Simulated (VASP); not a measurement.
# Ti5C in VASP: relaxation of the atoms with LDA

Aim: the relaxation of the atoms of Ti5C with LDA.

All numbers are computed with VASP 6.6.1; they aren't measurements. Logs are shortened: lines on timing, memory, paths and dates and some standing lists are left out, and cuts for length are marked.

## Step 1: The cell of the first run

The cell holds a slab with vacuum, 6 atoms: a = 2.864 Å, b = 2.864 Å, c = 24.491 Å, α = 90.00°, β = 90.00°, γ = 120.00°.

## Step 2: Relaxation of the atoms, LDA

INCAR reads:

```
  PREC = Accurate
  ENCUT = 520
  EDIFF = 1E-6
  ISMEAR = 0
  SIGMA = 0.1
  LREAL = False
  LASPH = True
  NELM = 80
  ALGO = Normal
  ISIF = 2
  LWAVE = False
  LCHARG = False
  LDIPOL = True
  IDIPOL = 3
  DIPOL = 0.5 0.5 0.389
  GGA = CA
  IBRION = 2
  NSW = 36
  EDIFFG = -0.025
  KPAR = 2
```

KPOINTS reads:

```
regular mesh
0
Gamma
  9 9 1
```

POSCAR reads:

```
Ti5C
1.0
    2.8641158414      0.0000000000      0.0000000000
   -1.4320579207      2.4803970780      0.0000000000
    0.0000000000      0.0000000000     24.4912544910
Ti C
5 1
Selective dynamics
Direct
    0.6666666667      0.3333333333      0.1633236060  F F F
    0.3333333333      0.6666666667      0.2559153301  F F F
    0.6666666667      0.3333333333      0.3495150200  F F F
    0.3333333333      0.6666666667      0.4443907180  F F F
    0.6666666667      0.3333333333      0.5304446326  F F F
    1.1666666667      0.6666666667      0.5916909849  F F T
```

Potentials or basis: VASP PAW LDA potentials, release 64 (Ti_sv, C).

On the command line:

```bash
> cat potpaw_LDA.64/Ti_sv/POTCAR potpaw_LDA.64/C/POTCAR > POTCAR
> mpirun -np 2 vasp_std > vasp.out
```

OUTCAR:

```text
PREC = Accurate
   ENCUT = 520
   EDIFF = 1E-6
   ISMEAR = 0
   LREAL = False
   LASPH = True
   NELM = 80
   ISIF = 2
   GGA = CA
   IBRION = 2
   NSW = 36
   EDIFFG = -0.025

 ion  position               nearest neighbor table
   1  0.667  0.333  0.163-   2 2.81   2 2.81   2 2.81
   2  0.333  0.667  0.256-   1 2.81   1 2.81   1 2.81   3 2.83   3 2.83   3 2.83
   3  0.667  0.333  0.350-   2 2.83   2 2.83   2 2.83   4 2.85   4 2.85   4 2.85
   4  0.333  0.667  0.444-   5 2.68   5 2.68   5 2.68   3 2.85   3 2.85   3 2.85
   5  0.667  0.333  0.530-   6 1.96   6 2.28   4 2.68   4 2.68   4 2.68
   6  0.167  0.667  0.592-   5 1.96   5 2.28

  LATTYP: Found a hexagonal cell.
 ALAT       =     2.8641158414
 C/A-ratio  =     8.5510698056

  Lattice vectors:

 A1 = (   2.8641158414,   0.0000000000,   0.0000000000)
 A2 = (  -1.4320579207,   2.4803970780,   0.0000000000)
 A3 = (   0.0000000000,   0.0000000000,  24.4912544910)

Analysis of symmetry for initial positions (statically):
=====================================================================
 Subroutine PRICEL returns:
 Original cell was already a primitive cell.

 Routine SETGRP: Setting up the symmetry group for a
 hexagonal supercell.

 Subroutine GETGRP returns: Found  1 space group operations
 (whereof  1 operations were pure point group operations)
 out of a pool of 24 trial point group operations.

The static configuration has the point symmetry C_1 .

Analysis of symmetry for dynamics (positions and initial velocities):
=====================================================================
 Subroutine PRICEL returns:
 Original cell was already a primitive cell.

 Routine SETGRP: Setting up the symmetry group for a
 hexagonal supercell.

 Subroutine GETGRP returns: Found  1 space group operations
 (whereof  1 operations were pure point group operations)
 out of a pool of 24 trial point group operations.

The dynamic configuration has the point symmetry C_1 .

Analysis of constrained symmetry for selective dynamics:
=====================================================================
 Subroutine PRICEL returns:
 Original cell was already a primitive cell.

 Routine SETGRP: Setting up the symmetry group for a
 hexagonal supercell.

 Subroutine GETGRP returns: Found  1 space group operations
 (whereof  1 operations were pure point group operations)
 out of a pool of 24 trial point group operations.

The constrained configuration has the point symmetry C_1 .

 Subroutine INISYM returns: Found  1 space group operations
 (whereof  1 operations are pure point group operations),
 and found     1 'primitive' translations

----------------------------------------------------------------------------------------

                                     Primitive cell

  volume of cell :     173.9894

  direct lattice vectors                    reciprocal lattice vectors
     2.864115841  0.000000000  0.000000000     0.349147889  0.201580628  0.000000000
    -1.432057921  2.480397078  0.000000000     0.000000000  0.403161255  0.000000000
     0.000000000  0.000000000 24.491254491     0.000000000  0.000000000  0.040830902

  length of vectors
     2.864115841  2.864115841 24.491254491     0.403161255  0.403161255  0.040830902

  position of ions in fractional coordinates (direct lattice)
     0.666666667  0.333333333  0.163323606
     0.333333333  0.666666667  0.255915330
     0.666666667  0.333333333  0.349515020
     0.333333333  0.666666667  0.444390718
     0.666666667  0.333333333  0.530444633
     0.166666667  0.666666667  0.591690985

  ion indices of the primitive-cell ions
   primitive index   ion index
                 1           1
                 2           2
                 3           3
                 4           4
                 5           5
                 6           6

----------------------------------------------------------------------------------------

 KPOINTS: regular mesh

Automatic generation of k-mesh.
 Grid dimensions read from file:
 generate k-points for:    9    9    1

 Generating k-lattice:

  Cartesian coordinates                     Fractional coordinates (reciprocal lattice)
     0.038794210  0.022397848  0.000000000     0.111111111  0.000000000  0.000000000
     0.000000000  0.044795695  0.000000000     0.000000000  0.111111111  0.000000000
     0.000000000  0.000000000  0.040830902     0.000000000  0.000000000  1.000000000

  Length of vectors
     0.044795695  0.044795695  0.040830902

  Shift w.r.t. Gamma in fractional coordinates (k-lattice)
     0.000000000  0.000000000  0.000000000

 Subroutine IBZKPT returns following result:
 ===========================================

 Found     41 irreducible k-points:

 Following reciprocal coordinates:
            Coordinates               Weight
  0.000000  0.000000  0.000000      1.000000
  0.111111  0.000000  0.000000      2.000000
  0.000000  0.111111  0.000000      2.000000
 -0.111111  0.111111  0.000000      2.000000
  0.222222  0.000000  0.000000      2.000000
  0.000000  0.222222  0.000000      2.000000
[... 16 lines left out ...]
  0.333333  0.111111  0.000000      2.000000
 -0.111111  0.444444  0.000000      2.000000
 [... further k-points ...]
   k-points           NKPTS =     41   k-points in BZ     NKDIM =     41   number of bands    NBANDS=     38
   number of dos      NEDOS =    301   number of ions     NIONS =      6
   total plane-waves  NPLWV = 110592
   dimension x,y,z NGX =    24 NGY =   24 NGZ =  192
   dimension x,y,z NGXF=    48 NGYF=   48 NGZF=  384
   ions per type =               5   1
   NGX,Y,Z   is equivalent  to a cutoff of  13.93, 13.93, 13.03 a.u.
   NGXF,Y,Z  is equivalent  to a cutoff of  27.86, 27.86, 26.07 a.u.
 SYSTEM =  unknown system
   PREC   = accura    normal or accurate (medium, high low for compatibility)
   ISTART =      0    job   : 0-new  1-cont  2-samecut
   ICHARG =      2    charge: 1-file 2-atom 10-const
   ISPIN  =      1    spin polarized calculation?
   LNONCOLLINEAR =      F non collinear calculations
   LSORBIT =      F    spin-orbit coupling
   LASPH  =      T    aspherical Exc in radial PAW
   ENCUT  =  520.0 eV  38.22 Ry    6.18 a.u.   5.33  5.33 45.54*2*pi/ulx,y,z
   NELM   =     80;   NELMIN=  2; NELMDL= -5     # of ELM steps
   EDIFF  = 0.1E-05   stopping-criterion for ELM
   LREAL  =      F    real-space projection
   EDIFFG = -.3E-01   stopping-criterion for IOM
   NSW    =     36    number of steps for IOM
   IBRION =      2    ionic relax: 0-MD 1-quasi-New 2-CG
   NFREE  =      1    steps in history (QN), initial steepest desc. (CG)
   ISIF   =      2    stress and relaxation
   ISYM   =      2    0-nonsym 1-usesym 2-fastsym
   POTIM  = 0.5000    time-step for ionic-motion
   TEBEG  =    0.0;   TEEND  =   0.0 temperature during run
   PSTRESS=    0.0 pullay stress
   NELECT =      64.0000    total number of electrons
   NUPDOWN=      -1.0000    fix difference up-down
   EMIN   =  10.00;   EMAX   =-10.00  energy-range for DOS
   EFERMI =   0.00;   METHOD = LEGACY
   ISMEAR =     0;   SIGMA  =   0.10  broadening in eV -4-tet -1-fermi 0-gaus
   EFERMI_NEDOS =   21; number of points for ismear=-14 and -15
   IALGO  =     38    algorithm
   IMIX   =      4    mixing-type and parameters
     AMIX     =   0.40;   BMIX     =  1.00
     AMIX_MAG =   1.60;   BMIX_MAG =  1.00
  volume/ion in A,a.u.               =      29.00       195.69
  Fermi-wavevector in a.u.,A,eV,Ry     =   1.172989  2.216628 18.720294  1.375903
  Thomas-Fermi vector in A             =   2.309409
   LORBIT       =      0    0 simple, 1 ext, 2 COOP (PROOUT), +10 PAW based schemes
   GGA     = CA    functional components
   LHFCALC =     F    Hartree Fock is set to
   AEXX    =    0.0000 exact exchange contribution
   IVDW    =     0    specifies the selected vdW correction
   LEPSILON=     F    determine dielectric tensor
   LRPA    =     F    only Hartree local field effects (RPA)
 conjugate gradient relaxation of ions
 non-spin polarized calculation
 Gauss-broadening in eV      SIGMA  =   0.10
  energy-cutoff  :      520.00
  volume of cell :      173.99
 maximum number of plane-waves:      4747
 NGX is ok and might be reduce to    24

 dipolmoment           0.000000      0.000000     -0.157121 electrons x Angstroem

--------------------------------------- Ionic step        1  -------------------------------------------

 number of electron      64.0000008 magnetization

 Free energy of the ion-electron system (eV)
  ---------------------------------------------------
  ext. energy  EPLUGINS =         0.00000000
  ---------------------------------------------------
  free energy    TOTEN  =       -47.81830102 eV

  energy without entropy =      -47.76628398  energy(sigma->0) =      -47.79229250

------------------------ aborting loop because EDIFF is reached ----------------------------------------

  FORCE on cell =-STRESS in cart. coord.  units (eV):
  Direction    XX          YY          ZZ          XY          YZ          ZX
  --------------------------------------------------------------------------------------
  -------------------------------------------------------------------------------------
  Total       -1.3206641     -1.5304205     -3.0139690      0.5519971      0.8371098      0.3355103
  in kB      -12.1613034    -14.0928404    -27.7540614      5.0830522      7.7085059      3.0895384
  external PRESSURE =     -18.0027351 kB  Pullay stress =       0.0000000 kB
[... 145 lines left out ...]
  energy  without entropy=      -48.1044146887  energy(sigma->0) =      -48.12824346

--------------------------------------- Ionic step        5  -------------------------------------------

 number of electron      64.0000008 magnetization

 dipolmoment           0.000000      0.000000      0.081290 electrons x Angstroem

 Free energy of the ion-electron system (eV)
  ---------------------------------------------------
  ext. energy  EPLUGINS =         0.00000000
  ---------------------------------------------------
  free energy    TOTEN  =       -48.15227135 eV

  energy without entropy =      -48.10484215  energy(sigma->0) =      -48.12855675

 E-fermi :   1.4485     XC(G=0):  -6.8396

 val. band max:        1.4448501935   @ k =   0.1111   0.1111   0.0000
 cond. band min:       1.4640351498   @ k =  -0.1111   0.2222   0.0000
 fundamental gap:      0.0191849563
 Fermi energy:         1.4485343377

 k-point     1 :       0.0000    0.0000    0.0000
  band No.  band energies     occupation
      1     -54.7131      2.00000
      2     -54.5267      2.00000
      3     -54.4508      2.00000
      4     -54.4028      2.00000
      5     -53.6275      2.00000
      6     -31.5965      2.00000
[... 973 lines left out ...]
     37       2.3213      0.00000
     38       2.4337      0.00000

 [... further k-points ...]

------------------------ aborting loop because EDIFF is reached ----------------------------------------

 vacuum level on the upper side and lower side of the slab       (xc-potential included)         1.002        -1.168

  FORCE on cell =-STRESS in cart. coord.  units (eV):
  Direction    XX          YY          ZZ          XY          YZ          ZX
  --------------------------------------------------------------------------------------
  -------------------------------------------------------------------------------------
  Total        1.0979571      2.0895719      0.3235891      1.8213607      2.2181243      2.3430986
  in kB       10.1105115     19.2417724      2.9797628     16.7719565     20.4255447     21.5763670
  external PRESSURE =      10.7773489 kB  Pullay stress =       0.0000000 kB

 VOLUME and BASIS-vectors are now :
 -----------------------------------------------------------------------------
  energy-cutoff  :      520.00
  volume of cell :      173.99
      direct lattice vectors                 reciprocal lattice vectors
     2.864115841  0.000000000  0.000000000     0.349147889  0.201580628  0.000000000
    -1.432057921  2.480397078  0.000000000     0.000000000  0.403161255  0.000000000
     0.000000000  0.000000000 24.491254491     0.000000000  0.000000000  0.040830902
[... 12 lines left out ...]
  FREE ENERGIE OF THE ION-ELECTRON SYSTEM (eV)
  ---------------------------------------------------
  free  energy   TOTEN  =       -48.1522713465 eV

  energy  without entropy=      -48.1048421498  energy(sigma->0) =      -48.12855675

 reached required accuracy - stopping structural energy minimisation

 vacuum level on the upper side and lower side of the slab         8.205         5.995
```

Run time: 20 min. Hardware: 2 MPI ranks of Intel Xeon Platinum 8375C at 2.90GHz (Ice Lake), shared host; peak memory 0.38 GiB.

What came out:

```yaml
Free_energy: -48.1523 eV
Energy_gained_by_relaxing: 55.7 meV/atom
Ionic_steps: 5
Band_gap_on_the_k_mesh: zero (bands 32 and 33 overlap by 1.09 eV)
```

Step by step:
```csv
step,energy change (eV),largest force on free atoms (eV/Å),pressure (GPa)
1,0.0000,2.0117,-1.80
2,-0.1766,1.5849,-0.95
3,-0.3326,0.1875,1.28
4,-0.3338,0.0690,1.00
5,-0.3340,0.0025,1.08
```

Final structure:
```yaml
crystal:
  lattice:
    - [2.86412, 0.00000, 0.00000]
    - [-1.43206, 2.48040, 0.00000]
    - [0.00000, 0.00000, 24.49125]
  atoms:
    - { symbol: Ti, position: [0.66667, 0.33333, 0.16332] }
    - { symbol: Ti, position: [0.33333, 0.66667, 0.25592] }
    - { symbol: Ti, position: [0.66667, 0.33333, 0.34952] }
    - { symbol: Ti, position: [0.33333, 0.66667, 0.44439] }
    - { symbol: Ti, position: [0.66667, 0.33333, 0.53044] }
    - { symbol: C, position: [0.16667, 0.66667, 0.58050] }
```
